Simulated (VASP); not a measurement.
Crystal: TiS2.

```xyz
3
Lattice="3.4120 0.0000 0.0000 -1.7060 2.9549 0.0000 0.0000 0.0000 5.6950" Properties=species:S:1:pos:R:3 pbc="T T T"
Ti    0.0000    0.0000    0.0000
S     0.0000    1.9699    1.4238
S     1.7060    0.9850    4.2713
```

| Quantity | Value |
| --- | --- |
| Program | VASP 6.6.1 |
| Task | relaxation of cell and atoms |
| Functional | PBE |
| Potentials or basis | VASP PAW PBE potentials, release 64 (Ti_sv, S) |
| Cutoff | 500 eV |
| k mesh | 18 × 18 × 8 |
| Occupations | gaussian, width 0.1 eV |
| Spin | no spin polarisation |

At the start: pressure 0.4 GPa; volume 19.14 Å³/atom.

**Question.** Where does the relaxation end?

**Answer.** Over 17 steps the energy falls by 10.1 meV/atom and the volume is 21.06 Å³/atom (+10.0 %); space group P-3m1 (No. 164, to 0.1 Å) before and after.

The path:
```csv
step,energy change (eV),largest force (eV/Å),pressure (GPa),volume (Å³)
1,0.0000,0.1412,0.35,57.42
2,-0.0037,0.1490,0.21,57.77
3,-0.0124,0.1714,-0.25,58.81
4,-0.0218,0.2143,-0.96,60.92
5,-0.0245,0.1399,-0.47,60.89
6,-0.0265,0.0099,0.37,60.85
7,-0.0266,0.0018,0.44,60.84
8,-0.0270,0.0094,0.45,61.01
9,-0.0281,0.0332,0.45,61.50
10,-0.0292,0.0826,0.51,62.48
11,-0.0297,0.0605,-0.47,63.41
12,-0.0301,0.0054,-0.09,63.05
13,-0.0302,0.0128,-0.07,63.08
14,-0.0303,0.0239,-0.04,63.12
15,-0.0303,0.0002,0.11,63.09
16,-0.0303,0.0063,0.07,63.10
17,-0.0303,0.0022,0.06,63.17
```

Final structure:
```cif
data_structure
_symmetry_space_group_name_H-M 'P 1'
_symmetry_Int_Tables_number 1
_cell_length_a 3.4128
_cell_length_b 3.4128
_cell_length_c 6.2625
_cell_angle_alpha 90.000
_cell_angle_beta 90.000
_cell_angle_gamma 120.000
_cell_volume 63.17
loop_
_atom_site_label
_atom_site_type_symbol
_atom_site_fract_x
_atom_site_fract_y
_atom_site_fract_z
_atom_site_occupancy
Ti1 Ti 0.00000 0.00000 0.00000 1
S1 S 0.33333 0.66667 0.22670 1
S2 S 0.66667 0.33333 0.77330 1
```

Caveat: this functional lacks dispersion, which binds layers or chains, so the pressure and a relaxed spacing across them are unreliable.

Run time: the PBE cell relaxation behind this (3 atoms in its input) took 39 min of wall time on one MPI rank of virtual AMD Turin. Command: `mpirun -np 1 vasp_std > vasp.out`. The host was shared with other jobs, which can slow a run.
